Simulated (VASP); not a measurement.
The system is TaMn2N3.

```
CELL_PARAMETERS angstrom
4.75830 0.00000 0.00000
-2.37915 4.12081 0.00000
0.00000 0.00000 2.80830
ATOMIC_POSITIONS crystal
Ta 0.00000 0.00000 0.00000
Mn 0.33333 0.66667 0.50000
Mn 0.66667 0.33333 0.50000
N 0.50000 0.00000 0.00000
N 0.00000 0.50000 0.00000
N 0.50000 0.50000 0.00000
```

| Quantity | Value |
| --- | --- |
| Program | VASP 6.6.1 |
| Task | relaxation of cell and atoms |
| Functional | PBE |
| Potentials or basis | VASP PAW PBE potentials, release 64 (Ta_pv, Mn_pv, N) |
| Cutoff | 600 eV |
| k mesh | 6 × 6 × 6 |
| Occupations | gaussian, width 0.1 eV |
| Spin | no spin polarisation |

At the start: pressure 0.5 GPa; volume 9.18 Å³/atom.

**Question.** Where does the relaxation end?

**Answer.** Over 3 steps the energy falls by 4.5 meV/atom and the volume is 9.22 Å³/atom (+0.5 %); space group P6/mmm (No. 191, to 0.05 Å).

The path:
| step | energy change (eV) | largest force (eV/Å) | pressure (GPa) | volume (Å³) |
| --- | --- | --- | --- | --- |
| 1 | 0.0000 | 0.0000 | 0.45 | 55.07 |
| 2 | -0.0256 | 0.0000 | 0.21 | 55.26 |
| 3 | -0.0272 | 0.0000 | 0.13 | 55.32 |

Final structure:
```
Ta Mn N
1.0
     4.81177    0.00000    0.00000
    -2.40589    4.16712    0.00000
     0.00000    0.00000    2.75894
Ta Mn N
1 2 3
Direct
  0.00000 0.00000 0.00000
  0.33333 0.66667 0.50000
  0.66667 0.33333 0.50000
  0.50000 0.00000 0.00000
  0.00000 0.50000 0.00000
  0.50000 0.50000 0.00000
```

Caveat: the k points lie up to 0.38 Å⁻¹ apart in the final cell; the run has no spin polarisation.

The PBE cell relaxation behind this (6 atoms in its input) took 2.8 min (wall time) on one MPI rank of virtual AMD Turin. The command was `mpirun -np 1 vasp_std > vasp.out`. The host was shared with other jobs.
